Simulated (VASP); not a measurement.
# Tm2GeF2: single point with PBE

Tm2GeF2:

```xyz
10
Lattice="-3.5254 3.7469 0.0005 3.5257 3.7467 0.0013 1.7629 -1.8726 -6.2882" Properties=species:S:1:pos:R:3 pbc="T T T"
Tm    0.0003    0.0006   -4.6655
Tm    0.0004    3.7474   -4.6645
Tm   -1.7627    1.8738   -1.6222
Tm    1.7628    1.8736   -1.6218
Ge   -1.7625    1.8742   -6.2878
Ge    1.7631    1.8742   -6.2874
F     1.7631    0.0004   -3.1178
F     1.7628    3.7472   -3.1168
F     0.0000    1.8737   -3.1694
F     0.0005    5.6206   -3.1685
```

| Quantity | Value |
| --- | --- |
| Program | VASP 6.6.1 |
| Task | single point |
| Functional | PBE |
| Potentials or basis | VASP PAW PBE potentials, release 64 (Tm_3, Ge_d, F), 4f in core |
| Cutoff | 600 eV |
| k mesh | 4 × 4 × 4 |
| Occupations | gaussian, width 0.2 eV |
| Spin | no spin polarisation |
| Dipole correction | no |
| Mended | yes |
| Further INCAR settings | ALGO = Normal; EDIFF = 1e-06; NBANDS = 57 |

* Pressure: 0.4 GPa
* Largest force: 0.033 eV/Å
* Band gap on the k mesh: zero (bands 46 and 47 overlap by 0.39 eV)

Forces in eV/Å, atoms in the order of the input:
```
Tm  -0.001  0.000  0.033
Tm   0.001  0.000  0.032
Tm   0.000 -0.001 -0.032
Tm   0.000  0.000 -0.032
Ge   0.000  0.000  0.001
Ge   0.000  0.000  0.001
F   -0.001  0.001  0.024
F    0.001 -0.001  0.024
F    0.001  0.000 -0.024
F   -0.001  0.001 -0.024
```

Stress tensor (GPa, compression positive):
```
 0.48 -0.01  0.00
-0.01  0.22 -0.01
 0.00 -0.01  0.41
```

Levels at points of the mesh, in eV from the Fermi level:
| k point | band 42 | band 43 | band 44 | band 45 | band 46 | band 47 | band 48 | band 49 | band 50 | band 51 |
| --- | --- | --- | --- | --- | --- | --- | --- | --- | --- | --- |
| (0.00, 0.00, 0.00) | -3.40 | -2.79 | -2.35 | -0.47 | -0.36 | 0.10 | 0.51 | 0.66 | 0.70 | 2.06 |
| (0.50, 0.00, 0.00) | -2.55 | -2.34 | -2.34 | -2.07 | -2.07 | 0.64 | 0.64 | 1.62 | 1.62 | 1.76 |
| (0.00, 0.50, 0.00) | -2.56 | -2.26 | -2.26 | -2.18 | -2.18 | 0.67 | 0.67 | 1.36 | 1.36 | 1.64 |
| (0.50, 0.50, 0.00) | -4.13 | -1.57 | -1.33 | -0.43 | 0.04 | 0.37 | 0.44 | 0.47 | 0.82 | 1.67 |
| (0.00, 0.00, 0.50) | -3.57 | -3.40 | -2.35 | -0.55 | -0.42 | -0.32 | 0.10 | 0.54 | 1.96 | 2.36 |
| (0.50, 0.00, 0.50) | -2.55 | -2.34 | -2.34 | -2.07 | -2.07 | 0.64 | 0.64 | 1.62 | 1.62 | 1.76 |
| (0.00, 0.50, 0.50) | -2.53 | -2.36 | -2.36 | -2.03 | -2.03 | 0.63 | 0.63 | 1.39 | 1.39 | 2.22 |
| (0.50, 0.50, 0.50) | -4.13 | -1.57 | -1.33 | -0.43 | 0.04 | 0.37 | 0.44 | 0.47 | 0.83 | 1.67 |

Run time: 4.3 min on 1 thread of Intel(R) Xeon(R) 6975P-C (Granite Rapids), with other jobs on the host, peak memory 0.5 GiB.

Caveat: spin-orbit coupling is left out, which moves the levels of the heavy elements; the 4f electrons are frozen in the core, so they carry no moment and show no levels; the run has no spin polarisation. Spin polarisation is off, so any magnetic state and its effect on volume and gap are missing.
